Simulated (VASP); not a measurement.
# YLuO (P-3m1) in VASP: single point with PBE

Aim: the single point of YLuO with PBE.

Everything below comes from runs of VASP 6.6.1. Logs are shortened: lines on timing, memory, paths and dates and some standing lists are left out, and cuts for length are marked.

## (1) The cell of the first run

It takes space group P-3m1 (No. 164, trigonal). Conventional cell: a = 3.646 Å, b = 3.646 Å, c = 11.980 Å, α = 90.00°, β = 90.00°, γ = 120.00°. Within 4.7 Å of Y (site symmetry 3m) lie 9 Y at 3.58 to 3.65 Å and 1 O at 3.63 Å and 3 Lu at 3.73 Å. Lu (site symmetry 3m) has 4 O at 2.17 to 2.37 Å within 2.9 Å. Within 2.9 Å of O (site symmetry 3m) lie 4 Lu at 2.17 to 2.37 Å and 3 O at 2.79 Å.

## (2) Single point, PBE

INCAR

```
ALGO = Normal
EDIFF = 1E-6
ENCUT = 520
GGA = PE
ISIF = 2
ISMEAR = 0
LASPH = True
LCHARG = True
LELF = True
LREAL = False
LVHAR = True
LWAVE = False
NBANDS = 96
NELM = 80
PREC = Accurate
SIGMA = 0.2
```

KPOINTS

```
k-points
0
Gamma
  6 4 2
```

POSCAR

```
YLuO
1.0
    1.8229490532     -3.1574403798      0.0000000000
   -5.4688471597     -3.1574403798      0.0000000000
    0.0000000000      0.0000000000    -11.9800707173
Y Lu O
4 4 4
Direct
    0.0000000000      0.6666666667      0.6208720663
    0.5000000000      0.1666666667      0.6208720663
    0.5000000000      0.8333333333      0.3791279337
    0.0000000000      0.3333333333      0.3791279337
    0.5000000000      0.8333333333      0.8783972388
    0.0000000000      0.3333333333      0.8783972388
    0.0000000000      0.6666666667      0.1216027612
    0.5000000000      0.1666666667      0.1216027612
    0.0000000000      0.6666666667      0.9236765653
    0.5000000000      0.1666666667      0.9236765653
    0.5000000000      0.8333333333      0.0763234347
    0.0000000000      0.3333333333      0.0763234347
```

Potentials or basis: VASP PAW PBE potentials, release 64 (Y_sv, Lu, O).

The run is started by

```bash
cat potpaw_PBE.64/Y_sv/POTCAR potpaw_PBE.64/Lu/POTCAR potpaw_PBE.64/O/POTCAR > POTCAR
mpirun -np 1 vasp_std > vasp.out
```

OUTCAR:

```text
EDIFF = 1E-6
   ENCUT = 520
   GGA = PE
   ISIF = 2
   ISMEAR = 0
   LASPH = True
   LREAL = False
   NELM = 80
   PREC = Accurate

 ion  position               nearest neighbor table
   1  0.000  0.667  0.621-   3 3.58   3 3.58   4 3.58   2 3.65   2 3.65   2 3.65   2 3.65   5 3.73
                             5 3.73   6 3.73
   2  0.500  0.167  0.621-   4 3.58   4 3.58   3 3.58   1 3.65   1 3.65   1 3.65   1 3.65   6 3.73
                             6 3.73   5 3.73
   3  0.500  0.833  0.379-   1 3.58   1 3.58   2 3.58   4 3.65   4 3.65   4 3.65   4 3.65   7 3.73
                             7 3.73   8 3.73
   4  0.000  0.333  0.379-   2 3.58   2 3.58   1 3.58   3 3.65   3 3.65   3 3.65   3 3.65   8 3.73
                             8 3.73   7 3.73
   5  0.500  0.833  0.878-   9 2.17   9 2.17  10 2.17  11 2.37   7 3.59   7 3.59   8 3.59   6 3.65
                             6 3.65   6 3.65   6 3.65   1 3.73   1 3.73   2 3.73
   6  0.000  0.333  0.878-  10 2.17  10 2.17   9 2.17  12 2.37   8 3.59   8 3.59   7 3.59   5 3.65
                             5 3.65   5 3.65   5 3.65   2 3.73   2 3.73   1 3.73
   7  0.000  0.667  0.122-  11 2.17  11 2.17  12 2.17   9 2.37   5 3.59   5 3.59   6 3.59   8 3.65
                             8 3.65   8 3.65   8 3.65   3 3.73   3 3.73   4 3.73
   8  0.500  0.167  0.122-  12 2.17  12 2.17  11 2.17  10 2.37   6 3.59   6 3.59   5 3.59   7 3.65
                             7 3.65   7 3.65   7 3.65   4 3.73   4 3.73   3 3.73
   9  0.000  0.667  0.924-   5 2.17   5 2.17   6 2.17   7 2.37
  10  0.500  0.167  0.924-   6 2.17   6 2.17   5 2.17   8 2.37
  11  0.500  0.833  0.076-   7 2.17   7 2.17   8 2.17   5 2.37
  12  0.000  0.333  0.076-   8 2.17   8 2.17   7 2.17   6 2.37

  LATTYP: Found a simple orthorhombic cell.
 ALAT       =     3.6458981064
 B/A-ratio  =     1.7320508076
 C/A-ratio  =     3.2859038754

  Lattice vectors:

 A1 = (   1.8229490532,  -3.1574403798,   0.0000000000)
 A2 = (  -5.4688471597,  -3.1574403798,   0.0000000000)
 A3 = (   0.0000000000,   0.0000000000, -11.9800707173)

Analysis of symmetry for initial positions (statically):
=====================================================================
 Subroutine PRICEL returns following result:

  LATTYP: Found a hexagonal cell.
 ALAT       =     3.6458981064
 C/A-ratio  =     3.2859038754

  Lattice vectors:

 A1 = (  -1.8229490532,   3.1574403798,   0.0000000000)
 A2 = (   3.6458981065,   0.0000000000,   0.0000000000)
 A3 = (   0.0000000000,   0.0000000000, -11.9800707173)

   2 primitive cells build up your supercell.

 Routine SETGRP: Setting up the symmetry group for a
 simple orthorhombic supercell.

 Subroutine GETGRP returns: Found  4 space group operations
 (whereof  4 operations were pure point group operations)
 out of a pool of  8 trial point group operations.

The static configuration has the point symmetry C_2h.

Analysis of symmetry for dynamics (positions and initial velocities):
=====================================================================
 Subroutine PRICEL returns following result:

  LATTYP: Found a hexagonal cell.
 ALAT       =     3.6458981064
 C/A-ratio  =     3.2859038754

  Lattice vectors:

 A1 = (  -1.8229490532,   3.1574403798,   0.0000000000)
 A2 = (   3.6458981065,   0.0000000000,   0.0000000000)
 A3 = (   0.0000000000,   0.0000000000, -11.9800707173)

   2 primitive cells build up your supercell.

 Routine SETGRP: Setting up the symmetry group for a
 simple orthorhombic supercell.

 Subroutine GETGRP returns: Found  4 space group operations
 (whereof  4 operations were pure point group operations)
 out of a pool of  8 trial point group operations.

The dynamic configuration has the point symmetry C_2h.

 Subroutine INISYM returns: Found  4 space group operations
 (whereof  4 operations are pure point group operations),
 and found     2 'primitive' translations

----------------------------------------------------------------------------------------

                                     Primitive cell

  volume of cell :     137.9111
[... 27 lines left out ...]

 KPOINTS: k-points

Automatic generation of k-mesh.
 Grid dimensions read from file:
 generate k-points for:    6    4    2

 Generating k-lattice:

  Cartesian coordinates                     Fractional coordinates (reciprocal lattice)
     0.022856737 -0.039589029  0.000000000     0.166666667 -0.000000000  0.000000000
    -0.034285105 -0.019794515  0.000000000    -0.000000000  0.250000000  0.000000000
     0.000000000  0.000000000 -0.041735981     0.000000000  0.000000000  0.500000000

  Length of vectors
     0.045713474  0.039589029  0.041735981

  Shift w.r.t. Gamma in fractional coordinates (k-lattice)
     0.000000000  0.000000000  0.000000000

 Subroutine IBZKPT returns following result:
 ===========================================

 Found     24 irreducible k-points:

 Following reciprocal coordinates:
            Coordinates               Weight
  0.000000  0.000000  0.000000      1.000000
  0.166667  0.000000  0.000000      2.000000
  0.333333  0.000000  0.000000      2.000000
  0.500000 -0.000000  0.000000      1.000000
  0.000000  0.250000  0.000000      2.000000
  0.166667  0.250000  0.000000      4.000000
[... 16 lines left out ...]
  0.333333  0.500000  0.500000      2.000000
  0.500000  0.500000  0.500000      1.000000
   k-points           NKPTS =     24   k-points in BZ     NKDIM =     24   number of bands    NBANDS=     96
   number of dos      NEDOS =    301   number of ions     NIONS =     12
   total plane-waves  NPLWV = 120960
   dimension x,y,z NGX =    28 NGY =   48 NGZ =   90
   dimension x,y,z NGXF=    56 NGYF=   96 NGZF=  180
   ions per type =               4   4   4
   NGX,Y,Z   is equivalent  to a cutoff of  12.77, 12.64, 12.49 a.u.
   NGXF,Y,Z  is equivalent  to a cutoff of  25.53, 25.27, 24.98 a.u.
 SYSTEM =  unknown system
   PREC   = accura    normal or accurate (medium, high low for compatibility)
   ISTART =      0    job   : 0-new  1-cont  2-samecut
   ICHARG =      2    charge: 1-file 2-atom 10-const
   ISPIN  =      1    spin polarized calculation?
   LNONCOLLINEAR =      F non collinear calculations
   LSORBIT =      F    spin-orbit coupling
   LASPH  =      T    aspherical Exc in radial PAW
   ENCUT  =  520.0 eV  38.22 Ry    6.18 a.u.   6.78 11.74 22.27*2*pi/ulx,y,z
   NELM   =     80;   NELMIN=  2; NELMDL= -5     # of ELM steps
   EDIFF  = 0.1E-05   stopping-criterion for ELM
   LREAL  =      F    real-space projection
   EDIFFG = 0.1E-04   stopping-criterion for IOM
   NSW    =      0    number of steps for IOM
   IBRION =     -1    ionic relax: 0-MD 1-quasi-New 2-CG
   NFREE  =      0    steps in history (QN), initial steepest desc. (CG)
   ISIF   =      2    stress and relaxation
   ISYM   =      2    0-nonsym 1-usesym 2-fastsym
   POTIM  = 0.5000    time-step for ionic-motion
   TEBEG  =    0.0;   TEEND  =   0.0 temperature during run
   PSTRESS=    0.0 pullay stress
   NELECT =     168.0000    total number of electrons
   NUPDOWN=      -1.0000    fix difference up-down
   EMIN   =  10.00;   EMAX   =-10.00  energy-range for DOS
   EFERMI =   0.00;   METHOD = LEGACY
   ISMEAR =     0;   SIGMA  =   0.20  broadening in eV -4-tet -1-fermi 0-gaus
   EFERMI_NEDOS =   21; number of points for ismear=-14 and -15
   IALGO  =     38    algorithm
   IMIX   =      4    mixing-type and parameters
     AMIX     =   0.40;   BMIX     =  1.00
     AMIX_MAG =   1.60;   BMIX_MAG =  1.00
  volume/ion in A,a.u.               =      22.99       155.11
  Fermi-wavevector in a.u.,A,eV,Ry     =   1.387719  2.622409 26.201615  1.925764
  Thomas-Fermi vector in A             =   2.511914
   LORBIT       =      0    0 simple, 1 ext, 2 COOP (PROOUT), +10 PAW based schemes
   GGA     = PE    functional components
   LHFCALC =     F    Hartree Fock is set to
   AEXX    =    0.0000 exact exchange contribution
   IVDW    =     0    specifies the selected vdW correction
   LEPSILON=     F    determine dielectric tensor
   LRPA    =     F    only Hartree local field effects (RPA)
 non-spin polarized calculation
 Gauss-broadening in eV      SIGMA  =   0.20
  energy-cutoff  :      520.00
  volume of cell :      275.82
 maximum number of plane-waves:      7464
 NGX is ok and might be reduce to    28
   NGX = 13   NGY = 23   NGZ = 45

 number of electron     167.9999958 magnetization

 Free energy of the ion-electron system (eV)
  ---------------------------------------------------
  ext. energy  EPLUGINS =         0.00000000
  ---------------------------------------------------
  free energy    TOTEN  =       -86.33449604 eV

  energy without entropy =      -86.11871796  energy(sigma->0) =      -86.22660700

 E-fermi :   3.1687     XC(G=0): -10.0612

 val. band max:        3.1514062733   @ k =   0.5000  -0.0000   0.0000
 cond. band min:       3.1829674540   @ k =   0.5000   0.2500   0.0000
 fundamental gap:      0.0315611807
 Fermi energy:         3.1686957945

 k-point     1 :       0.0000    0.0000    0.0000
  band No.  band energies     occupation
      1     -53.4785      2.00000
      2     -53.4672      2.00000
      3     -53.4625      2.00000
      4     -53.4588      2.00000
      5     -39.5911      2.00000
      6     -39.5589      2.00000
[... 2365 lines left out ...]
     95       5.1351      0.00000
     96       5.1351      0.00000

------------------------ aborting loop because EDIFF is reached ----------------------------------------

  FORCE on cell =-STRESS in cart. coord.  units (eV):
  Direction    XX          YY          ZZ          XY          YZ          ZX
  --------------------------------------------------------------------------------------
  -------------------------------------------------------------------------------------
  Total        1.1611025      1.1909559      0.2060047     -0.0258539     -0.0020542     -0.0035577
  in kB        6.7445359      6.9179467      1.1966263     -0.1501782     -0.0119321     -0.0206660
  external PRESSURE =       4.9530363 kB  Pullay stress =       0.0000000 kB

 VOLUME and BASIS-vectors are now :
 -----------------------------------------------------------------------------
  energy-cutoff  :      520.00
  volume of cell :      275.82
      direct lattice vectors                 reciprocal lattice vectors
     1.822949053 -3.157440380  0.000000000     0.137140421 -0.237534176  0.000000000
    -5.468847160 -3.157440380  0.000000000    -0.137140421 -0.079178059  0.000000000
     0.000000000  0.000000000-11.980070717     0.000000000  0.000000000 -0.083471961

 POSITION                                       TOTAL-FORCE (eV/Angst)
 -----------------------------------------------------------------------------------
     -3.64590     -2.10496     -7.43809         0.001385      0.000799     -0.016584
     -0.00000     -2.10496     -7.43809         0.001385      0.000799     -0.016584
     -3.64590     -4.20992     -4.54198        -0.001385     -0.000799      0.016584
     -1.82295     -1.05248     -4.54198        -0.001385     -0.000799      0.016584
     -3.64590     -4.20992    -10.52326        -0.002168     -0.001252      0.093846
     -1.82295     -1.05248    -10.52326        -0.002168     -0.001252      0.093846
     -3.64590     -2.10496     -1.45681         0.002168      0.001252     -0.093846
     -0.00000     -2.10496     -1.45681         0.002168      0.001252     -0.093846
     -3.64590     -2.10496    -11.06571         0.001704      0.000984     -0.019536
     -0.00000     -2.10496    -11.06571         0.001704      0.000984     -0.019536
     -3.64590     -4.20992     -0.91436        -0.001704     -0.000984      0.019536
     -1.82295     -1.05248     -0.91436        -0.001704     -0.000984      0.019536
 -----------------------------------------------------------------------------------
    total drift:                               -0.000000     -0.000000      0.000000

  FREE ENERGIE OF THE ION-ELECTRON SYSTEM (eV)
  ---------------------------------------------------
  free  energy   TOTEN  =       -86.3344960369 eV

  energy  without entropy=      -86.1187179635  energy(sigma->0) =      -86.22660700
```

It took 12 min on 1 thread of AMD EPYC 9R14 (Zen 4), shared host; peak memory 0.64 GiB.

What came out:

- Free energy: -86.3345 eV
- Pressure: 0.5 GPa
- Largest force: 0.094 eV/Å
- Band gap on the k mesh: zero (bands 84 and 85 overlap by 0.12 eV)

Forces in eV/Å, atoms in the order of the input:
```
Y    0.001  0.001 -0.017
Y    0.001  0.001 -0.017
Y   -0.001 -0.001  0.017
Y   -0.001 -0.001  0.017
Lu  -0.002 -0.001  0.094
Lu  -0.002 -0.001  0.094
Lu   0.002  0.001 -0.094
Lu   0.002  0.001 -0.094
O    0.002  0.001 -0.020
O    0.002  0.001 -0.020
O   -0.002 -0.001  0.020
O   -0.002 -0.001  0.020
```

Stress tensor (GPa, compression positive):
```
 0.67 -0.02  0.00
-0.02  0.69  0.00
 0.00  0.00  0.12
```

Levels at points of the mesh, in eV from the Fermi level:
| k point | band 80 | band 81 | band 82 | band 83 | band 84 | band 85 | band 86 | band 87 | band 88 | band 89 |
| --- | --- | --- | --- | --- | --- | --- | --- | --- | --- | --- |
| (0.00, 0.00, 0.00) | -1.26 | -1.24 | -0.75 | -0.36 | -0.05 | -0.03 | 1.21 | 1.26 | 1.41 | 1.46 |
| (0.50, 0.00, 0.00) | -0.75 | -0.71 | -0.71 | -0.15 | -0.15 | -0.02 | -0.02 | 0.74 | 0.74 | 0.90 |
| (0.00, 0.50, 0.00) | -1.70 | -0.77 | -0.77 | 0.04 | 0.04 | 0.67 | 0.67 | 1.25 | 1.25 | 1.51 |
| (0.50, 0.50, 0.00) | -1.26 | -0.75 | -0.75 | -0.36 | -0.36 | -0.03 | -0.03 | 1.21 | 1.21 | 1.41 |
| (0.00, 0.00, 0.50) | -1.33 | -0.83 | -0.62 | -0.51 | -0.22 | 0.09 | 0.94 | 1.22 | 1.36 | 1.65 |
| (0.50, 0.00, 0.50) | -0.96 | -0.61 | -0.61 | -0.12 | -0.12 | 0.02 | 0.02 | 0.56 | 0.56 | 0.83 |
| (0.00, 0.50, 0.50) | -2.05 | -0.48 | -0.48 | -0.10 | -0.10 | 0.68 | 0.68 | 1.21 | 1.21 | 1.54 |
| (0.50, 0.50, 0.50) | -1.33 | -0.62 | -0.62 | -0.51 | -0.51 | 0.09 | 0.09 | 0.94 | 0.94 | 1.22 |

Caveat: spin-orbit coupling is left out, which moves the levels of the heavy elements.
